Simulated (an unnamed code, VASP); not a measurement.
**SnO2 in VASP and in the unnamed code**

Contents of INCAR:

```
SYSTEM = SnO2
PREC = Accurate
ENCUT = 520
EDIFF = 1E-6
ISMEAR = 0
SIGMA = 0.05
LREAL = .False.
LASPH = .True.
NELM = 60
ALGO = Normal
ISIF = 2
LWAVE = .False.
LCHARG = .False.
GGA = CA
NBANDS = 20
```

KPOINTS

```
Automatic mesh
0
Gamma
  12 12 12
  0 0 0
```

File POSCAR:

```
SnO2
1.0
    1.6170930752      0.9336291223      4.8005925840
   -1.6170930752      0.9336291223      4.8005925840
    0.0000000000     -1.8672582446      4.8005925840
Sn O
1 2
Direct
    0.5231897598      0.4768102402      0.5000000000
    0.2371700000      0.2371700000      0.2371700000
    0.7628300000      0.7628300000      0.7628300000
```

Input for the unnamed code:

```yaml
crystal:
  lattice:
    - [1.6170930752, 0.9336291223, 4.800592584]
    - [-1.6170930752, 0.9336291223, 4.800592584]
    - [0.0, -1.8672582446, 4.800592584]
  atoms:
    - { symbol: Sn, position: [0.5231897598, 0.4768102402, 0.5] }
    - { symbol: O, position: [0.23717, 0.23717, 0.23717] }
    - { symbol: O, position: [0.76283, 0.76283, 0.76283] }
basis:
  ecutwfc: 420
kpoints:
  mp_grid: { grid: [12, 12, 12] }
hamiltonian:
  xc: lda
scf:
  occupations: { method: gaussian, width: 0.05 }
output:
  forces: true
  stress: true
  eigenvalues: true
```

Change from the starting cell: all Sn atoms moved +0.075 Å, as atom 1 along Cartesian [1 0 0].

Alike in both runs: task single point; functional LDA; k mesh 12 × 12 × 12; occupations gaussian, width 0.05 eV; no spin polarisation.

|  | VASP | unnamed code |
| --- | --- | --- |
| version | VASP 6.6.1 | unnamed code |
| potentials or method | VASP PAW LDA potentials, release 64 (Sn_d, O) | scalar-relativistic, plane waves, PAW |
| plane-wave cutoff (eV) | 520 | 420 |
| valence electrons in the cell | 26 | 26 |

```csv
,VASP,unnamed code,unnamed code less VASP
gap on the k mesh at the Fermi level (eV),1.76,1.77,+0.003
least direct gap on the mesh (eV),1.89,1.89,-0.003
pressure (GPa),-7.9,-8.6,-0.67
"traceless stress, the component that is largest in VASP (GPa)",1.21,1.69,+0.477
rms of the force components (eV/Å),0.465,0.468,+0.0026
```

LDA's correlation is that of Perdew and Zunger in VASP and of Perdew and Wang (1992) in the unnamed code. Atom by atom the forces differ by 0.033 eV/Å (rms over components).

Time and hardware:

|  | VASP | unnamed code |
| --- | --- | --- |
| wall time | not given | 37 s |
| run on | 1 core | 1 thread |
| processor | Intel Xeon 6975P-C (Granite Rapids) | AMD EPYC (Zen 3) |
| launch command | `mpirun -np 1 vasp_std > vasp.out` | `dft run input.yaml --threads 1 --pin off --max-ram 2560MiB --backend cpu --events-out ev --progress --plain --runs-dir out` |

Each time is that of a single run on a shared host, so it is rough. A run may also have computed things that aren't shown. The unnamed code was a development build. These times show the scale of the cost.
